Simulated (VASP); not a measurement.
# Cu3Ni (P-6m2) in VASP: single point with PBE

Aim: the single point of Cu3Ni with PBE.

Everything below comes from runs of VASP 6.6.1. Logs are shortened: lines on timing, memory, paths and dates and some standing lists are left out, and cuts for length are marked.

## 1. The cell of the first run

It takes space group P-6m2 (No. 187, hexagonal). Conventional cell: a = 2.532 Å, b = 2.532 Å, c = 8.383 Å, α = 90.00°, β = 90.00°, γ = 120.00°. Cu (site symmetry 3m) has 9 Cu at 2.53 to 2.58 Å and 3 Ni at 2.53 Å within 3.3 Å. Within 3.3 Å of Cu (site symmetry -6m2) lie 12 Cu at 2.53 to 2.58 Å. Within 3.3 Å of Ni (site symmetry -6m2) lie 6 Ni at 2.53 Å and 6 Cu at 2.53 Å.

## 2. Single point, PBE

File INCAR:

```
PREC = Accurate
ENCUT = 520
EDIFF = 1E-6
ISMEAR = 0
SIGMA = 0.1
LREAL = F
LASPH = T
NELM = 80
ALGO = Normal
ISIF = 2
LWAVE = F
LCHARG = F
GGA = PE
NBANDS = 30
```

File KPOINTS:

```
Automatic mesh
0
Gamma
  6 6 2
```

File POSCAR:

```
Cu3Ni
1.0
    2.5319302000      0.0000000000      0.0000000000
   -1.2659651000      2.1927159000      0.0000000000
    0.0000000000      0.0000000000      8.3831044000
Cu Ni
3 1
Direct
    0.3333333000      0.6666667000      0.7533740000
    0.3333333000      0.6666667000      0.2466260000
    0.6666667000      0.3333333000      0.5000000000
    0.6666667000      0.3333333000      0.0000000000
```

Potentials or basis: VASP PAW PBE potentials, release 64 (Cu, Ni).

Command:

```sh
$ cat potpaw_PBE.64/Cu/POTCAR potpaw_PBE.64/Ni/POTCAR > POTCAR
$ mpirun -np 1 vasp_std > vasp.out
```

OUTCAR:

```text
PREC = Accurate
   ENCUT = 520
   EDIFF = 1E-6
   ISMEAR = 0
   LREAL = F
   LASPH = T
   NELM = 80
   ISIF = 2
   GGA = PE

 ion  position               nearest neighbor table
   1  0.333  0.667  0.753-   4 2.53   4 2.53   4 2.53   3 2.58   3 2.58   3 2.58
   2  0.333  0.667  0.247-   4 2.53   4 2.53   4 2.53   3 2.58   3 2.58   3 2.58
   3  0.667  0.333  0.500-   1 2.58   2 2.58   1 2.58   2 2.58   1 2.58   2 2.58
   4  0.667  0.333  0.000-   1 2.53   2 2.53   1 2.53   2 2.53   1 2.53   2 2.53

  LATTYP: Found a hexagonal cell.
 ALAT       =     2.5319302000
 C/A-ratio  =     3.3109539908

  Lattice vectors:

 A1 = (   2.5319302000,   0.0000000000,   0.0000000000)
 A2 = (  -1.2659651000,   2.1927159000,   0.0000000000)
 A3 = (   0.0000000000,   0.0000000000,   8.3831044000)

Analysis of symmetry for initial positions (statically):
=====================================================================
 Subroutine PRICEL returns:
 Original cell was already a primitive cell.

 Routine SETGRP: Setting up the symmetry group for a
 hexagonal supercell.

 Subroutine GETGRP returns: Found 12 space group operations
 (whereof 12 operations were pure point group operations)
 out of a pool of 24 trial point group operations.

The static configuration has the point symmetry D_3h.

Analysis of symmetry for dynamics (positions and initial velocities):
=====================================================================
 Subroutine PRICEL returns:
 Original cell was already a primitive cell.

 Routine SETGRP: Setting up the symmetry group for a
 hexagonal supercell.

 Subroutine GETGRP returns: Found 12 space group operations
 (whereof 12 operations were pure point group operations)
 out of a pool of 24 trial point group operations.

The dynamic configuration has the point symmetry D_3h.

 Subroutine INISYM returns: Found 12 space group operations
 (whereof 12 operations are pure point group operations),
 and found     1 'primitive' translations

----------------------------------------------------------------------------------------

                                     Primitive cell

  volume of cell :      46.5413

  direct lattice vectors                    reciprocal lattice vectors
     2.531930200  0.000000000  0.000000000     0.394955596  0.228027717  0.000000000
    -1.265965100  2.192715900  0.000000000     0.000000000  0.456055433  0.000000000
     0.000000000  0.000000000  8.383104400     0.000000000  0.000000000  0.119287552

  length of vectors
     2.531930200  2.531930223  8.383104400     0.456055437  0.456055433  0.119287552

  position of ions in fractional coordinates (direct lattice)
     0.333333300  0.666666700  0.753374000
     0.333333300  0.666666700  0.246626000
     0.666666700  0.333333300  0.500000000
     0.666666700  0.333333300  0.000000000

  ion indices of the primitive-cell ions
   primitive index   ion index
                 1           1
                 2           2
                 3           3
                 4           4

----------------------------------------------------------------------------------------

 KPOINTS: Automatic mesh

Automatic generation of k-mesh.
 Grid dimensions read from file:
 generate k-points for:    6    6    2

 Generating k-lattice:

  Cartesian coordinates                     Fractional coordinates (reciprocal lattice)
     0.065825933  0.038004619  0.000000000     0.166666667  0.000000000  0.000000000
     0.000000000  0.076009239  0.000000000     0.000000000  0.166666667  0.000000000
     0.000000000  0.000000000  0.059643776     0.000000000  0.000000000  0.500000000

  Length of vectors
     0.076009240  0.076009239  0.059643776

  Shift w.r.t. Gamma in fractional coordinates (k-lattice)
     0.000000000  0.000000000  0.000000000

 Subroutine IBZKPT returns following result:
 ===========================================

 Found     14 irreducible k-points:

 Following reciprocal coordinates:
            Coordinates               Weight
  0.000000  0.000000  0.000000      1.000000
  0.166667  0.000000  0.000000      6.000000
  0.333333 -0.000000  0.000000      6.000000
  0.500000 -0.000000  0.000000      3.000000
  0.166667  0.166667  0.000000      6.000000
  0.333333  0.166667  0.000000     12.000000
  0.333333  0.333333  0.000000      2.000000
  0.000000  0.000000  0.500000      1.000000
  0.166667  0.000000  0.500000      6.000000
  0.333333 -0.000000  0.500000      6.000000
  0.500000 -0.000000  0.500000      3.000000
  0.166667  0.166667  0.500000      6.000000
  0.333333  0.166667  0.500000     12.000000
  0.333333  0.333333  0.500000      2.000000
   k-points           NKPTS =     14   k-points in BZ     NKDIM =     14   number of bands    NBANDS=     30
   number of dos      NEDOS =    301   number of ions     NIONS =      4
   total plane-waves  NPLWV =  25600
   dimension x,y,z NGX =    20 NGY =   20 NGZ =   64
   dimension x,y,z NGXF=    40 NGYF=   40 NGZF=  128
   ions per type =               3   1
   NGX,Y,Z   is equivalent  to a cutoff of  13.13, 13.13, 12.69 a.u.
   NGXF,Y,Z  is equivalent  to a cutoff of  26.26, 26.26, 25.38 a.u.
 SYSTEM =  unknown system
   PREC   = accura    normal or accurate (medium, high low for compatibility)
   ISTART =      0    job   : 0-new  1-cont  2-samecut
   ICHARG =      2    charge: 1-file 2-atom 10-const
   ISPIN  =      1    spin polarized calculation?
   LNONCOLLINEAR =      F non collinear calculations
   LSORBIT =      F    spin-orbit coupling
   LASPH  =      T    aspherical Exc in radial PAW
   ENCUT  =  520.0 eV  38.22 Ry    6.18 a.u.   4.71  4.71 15.59*2*pi/ulx,y,z
   NELM   =     80;   NELMIN=  2; NELMDL= -5     # of ELM steps
   EDIFF  = 0.1E-05   stopping-criterion for ELM
   LREAL  =      F    real-space projection
   EDIFFG = 0.1E-04   stopping-criterion for IOM
   NSW    =      0    number of steps for IOM
   IBRION =     -1    ionic relax: 0-MD 1-quasi-New 2-CG
   NFREE  =      0    steps in history (QN), initial steepest desc. (CG)
   ISIF   =      2    stress and relaxation
   ISYM   =      2    0-nonsym 1-usesym 2-fastsym
   POTIM  = 0.5000    time-step for ionic-motion
   TEBEG  =    0.0;   TEEND  =   0.0 temperature during run
   PSTRESS=    0.0 pullay stress
   NELECT =      43.0000    total number of electrons
   NUPDOWN=      -1.0000    fix difference up-down
   EMIN   =  10.00;   EMAX   =-10.00  energy-range for DOS
   EFERMI =   0.00;   METHOD = LEGACY
   ISMEAR =     0;   SIGMA  =   0.10  broadening in eV -4-tet -1-fermi 0-gaus
   EFERMI_NEDOS =   21; number of points for ismear=-14 and -15
   IALGO  =     38    algorithm
   IMIX   =      4    mixing-type and parameters
     AMIX     =   0.40;   BMIX     =  1.00
     AMIX_MAG =   1.60;   BMIX_MAG =  1.00
  volume/ion in A,a.u.               =      11.64        78.52
  Fermi-wavevector in a.u.,A,eV,Ry     =   1.594476  3.013123 34.590823  2.542354
  Thomas-Fermi vector in A             =   2.692545
   LORBIT       =      0    0 simple, 1 ext, 2 COOP (PROOUT), +10 PAW based schemes
   GGA     = PE    functional components
   LHFCALC =     F    Hartree Fock is set to
   AEXX    =    0.0000 exact exchange contribution
   IVDW    =     0    specifies the selected vdW correction
   LEPSILON=     F    determine dielectric tensor
   LRPA    =     F    only Hartree local field effects (RPA)
 non-spin polarized calculation
 Gauss-broadening in eV      SIGMA  =   0.10
  energy-cutoff  :      520.00
  volume of cell :       46.54
 maximum number of plane-waves:      1279
 NGX is ok and might be reduce to    20
   NGX =  9   NGY =  9   NGZ = 31

 number of electron      42.9999979 magnetization

 Free energy of the ion-electron system (eV)
  ---------------------------------------------------
  ext. energy  EPLUGINS =         0.00000000
  ---------------------------------------------------
  free energy    TOTEN  =       -16.58673868 eV

  energy without entropy =      -16.57098175  energy(sigma->0) =      -16.57886022

 E-fermi :   7.9178     XC(G=0): -12.8211

 val. band max:        7.8189280780   @ k =   0.5000  -0.0000   0.5000
 cond. band min:       7.9315048878   @ k =   0.3333   0.1667   0.5000
 fundamental gap:      0.1125768098
 Fermi energy:         7.9178295114

 k-point     1 :       0.0000    0.0000    0.0000
  band No.  band energies     occupation
      1      -1.3330      2.00000
      2       0.6619      2.00000
      3       0.9456      2.00000
      4       2.9689      2.00000
      5       4.6282      2.00000
      6       4.6604      2.00000
[... 22 lines left out ...]
     29      30.4141      0.00000
     30      30.4698      0.00000

 k-point     2 :       0.1667    0.0000    0.0000
  band No.  band energies     occupation
      1      -0.4315      2.00000
      2       1.4545      2.00000
      3       1.7150      2.00000
      4       3.4241      2.00000
      5       4.4379      2.00000
      6       4.5662      2.00000
[... 22 lines left out ...]
     29      24.6022      0.00000
     30      24.9839      0.00000

 k-point     3 :       0.3333   -0.0000    0.0000
  band No.  band energies     occupation
      1       1.8618      2.00000
      2       2.8896      2.00000
      3       3.0125      2.00000
      4       3.6770      2.00000
      5       3.9574      2.00000
      6       4.3201      2.00000
[... 22 lines left out ...]
     29      22.8835      0.00000
     30      23.1759      0.00000

 k-point     4 :       0.5000   -0.0000    0.0000
  band No.  band energies     occupation
      1       3.0342      2.00000
      2       3.1230      2.00000
      3       3.2477      2.00000
      4       3.5791      2.00000
      5       3.7072      2.00000
      6       4.1980      2.00000
[... 286 lines left out ...]
     29      20.0369      0.00000
     30      20.2624      0.00000

 k-point    13 :       0.3333    0.1667    0.5000
  band No.  band energies     occupation
      1       3.2133      2.00000
      2       3.3205      2.00000
      3       3.7251      2.00000
      4       3.8346      2.00000
      5       4.0112      2.00000
      6       4.0894      2.00000
[... 22 lines left out ...]
     29      17.7956      0.00000
     30      18.2253      0.00000

 k-point    14 :       0.3333    0.3333    0.5000
  band No.  band energies     occupation
      1       3.8827      2.00000
      2       3.9437      2.00000
      3       4.0418      2.00000
      4       4.0455      2.00000
      5       4.1049      2.00000
      6       4.1754      2.00000
[... 22 lines left out ...]
     29      16.5654      0.00000
     30      16.6116      0.00000

------------------------ aborting loop because EDIFF is reached ----------------------------------------

  FORCE on cell =-STRESS in cart. coord.  units (eV):
  Direction    XX          YY          ZZ          XY          YZ          ZX
  --------------------------------------------------------------------------------------
  -------------------------------------------------------------------------------------
  Total        0.0531526      0.0531526      0.2900915      0.0000000      0.0000000     -0.0000000
  in kB        1.8297683      1.8297683      9.9863451      0.0000000      0.0000000     -0.0000000
  external PRESSURE =       4.5486272 kB  Pullay stress =       0.0000000 kB

 VOLUME and BASIS-vectors are now :
 -----------------------------------------------------------------------------
  energy-cutoff  :      520.00
  volume of cell :       46.54
      direct lattice vectors                 reciprocal lattice vectors
     2.531930200  0.000000000  0.000000000     0.394955596  0.228027717  0.000000000
    -1.265965100  2.192715900  0.000000000     0.000000000  0.456055433  0.000000000
     0.000000000  0.000000000  8.383104400     0.000000000  0.000000000  0.119287552

 POSITION                                       TOTAL-FORCE (eV/Angst)
 -----------------------------------------------------------------------------------
     -0.00000      1.46181      6.31561         0.000000      0.000000      0.035573
     -0.00000      1.46181      2.06749         0.000000      0.000000     -0.035573
      1.26597      0.73091      4.19155        -0.000000      0.000000      0.000000
      1.26597      0.73091      0.00000        -0.000000      0.000000      0.000000
 -----------------------------------------------------------------------------------
    total drift:                                0.000016     -0.000009      0.000000

  FREE ENERGIE OF THE ION-ELECTRON SYSTEM (eV)
  ---------------------------------------------------
  free  energy   TOTEN  =       -16.5867386819 eV

  energy  without entropy=      -16.5709817487  energy(sigma->0) =      -16.57886022
```

It took 20 s on 1 thread of Intel Xeon 6975P-C (Granite Rapids), shared host; peak memory 0.17 GiB.

What came out:

```
Free energy   : -16.5867 eV
Pressure      : 0.5 GPa
Largest force : 0.036 eV/Å
```

Forces on the atoms (eV/Å):
```
Cu   0.000  0.000  0.036
Cu   0.000  0.000 -0.036
Cu   0.000  0.000  0.000
Ni   0.000  0.000  0.000
```

Caveat: the k points lie up to 0.48 Å⁻¹ apart.
